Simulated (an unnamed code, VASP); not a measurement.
Ta: VASP beside the unnamed code

File POSCAR:

```
Ta
1.0
   -1.6739030852      1.6739030852      1.6069469618
    1.6739030852     -1.6739030852      1.6069469618
    1.6739030852      1.6739030852     -1.6069469618
Ta
1
Direct
    0.0000000000      0.0000000000      0.0000000000
```

The input INCAR.step1:

```
SYSTEM = Ta
PREC = Accurate
ENCUT = 520
ISMEAR = 0
SIGMA = 0.15
LREAL = .False.
LASPH = .True.
NELM = 100
NBANDS = 12
GGA = PE
ALGO = Normal
EDIFF = 1E-4
LWAVE = .True.
LCHARG = .False.
```

Contents of INCAR.step2:

```
SYSTEM = Ta
PREC = Accurate
ENCUT = 520
EDIFF = 1E-6
ISMEAR = 0
SIGMA = 0.15
LREAL = .False.
LASPH = .True.
NELM = 100
ALGO = Normal
ISIF = 2
LWAVE = .False.
LCHARG = .True.
METAGGA = R2SCAN
LMIXTAU = .True.
LELF = .True.
LVHAR = .True.
NBANDS = 12
ISTART = 1
```

File KPOINTS:

```
regular mesh
0
Gamma
  22 22 22
  0 0 0
```

Input for the unnamed code:

```yaml
crystal:
  lattice:
    - [-1.6739030852, 1.6739030852, 1.6069469618]
    - [1.6739030852, -1.6739030852, 1.6069469618]
    - [1.6739030852, 1.6739030852, -1.6069469618]
  atoms:
    - { symbol: Ta, position: [0.0, 0.0, 0.0] }
basis:
  ecutwfc: 500
kpoints:
  mp_grid: { grid: [22, 22, 22] }
hamiltonian:
  xc: r2scan
scf:
  occupations: { method: gaussian, width: 0.15 }
output:
  forces: true
  stress: true
  eigenvalues: true
```

Alike in both runs: task single point; functional r2SCAN; k mesh 22 × 22 × 22; occupations gaussian, width 0.15 eV; no spin polarisation.

|  | VASP | unnamed code |
| --- | --- | --- |
| version | VASP 6.6.1 | unnamed code |
| potentials or method | VASP PAW PBE potentials, release 64 (Ta_pv) | scalar-relativistic, plane waves, PAW |
| plane-wave cutoff (eV) | 520 | 500 |
| valence electrons in the cell | 11 | 13 |

The unnamed code gave:

| Property | Result |
| --- | --- |
| gap on the k mesh at the Fermi level (eV) | none |
| pressure (GPa) | 0.7 |
| traceless stress, the component that is largest in VASP (GPa) | 2.93 |

Q: What did VASP give for the same quantities?

A: gap on the k mesh at the Fermi level (eV): none; pressure (GPa): 1.4; traceless stress, the component that is largest in VASP (GPa): 2.92.

VASP's potentials were made for PBE, not for r2SCAN. A gap of «none» marks a metal or a gap that the smearing closes. With one functional, cell and mesh, what is left measures potentials, basis and numerics. VASP's potentials hold 11 valence electrons a cell and the unnamed code's 13, so a difference there can come from the potentials and not from the codes.

Spin-orbit coupling is off throughout.

Time and hardware:

|  | VASP | unnamed code |
| --- | --- | --- |
| wall time | not given | 20 s |
| run on | 1 core | 1 thread |
| processor | AMD EPYC 7R13 | Arm Neoverse V1 |
| launch command | `mpirun -np 1 vasp_std > vasp.out` | `dft run input.yaml --threads 1 --pin off --max-ram 2560MiB --backend cpu --events-out ev --progress --plain --runs-dir out` |

Each run was timed once on a shared host, so it is rough. A run may also have computed things that aren't shown. The unnamed code was a development build. These times show the scale of the cost.
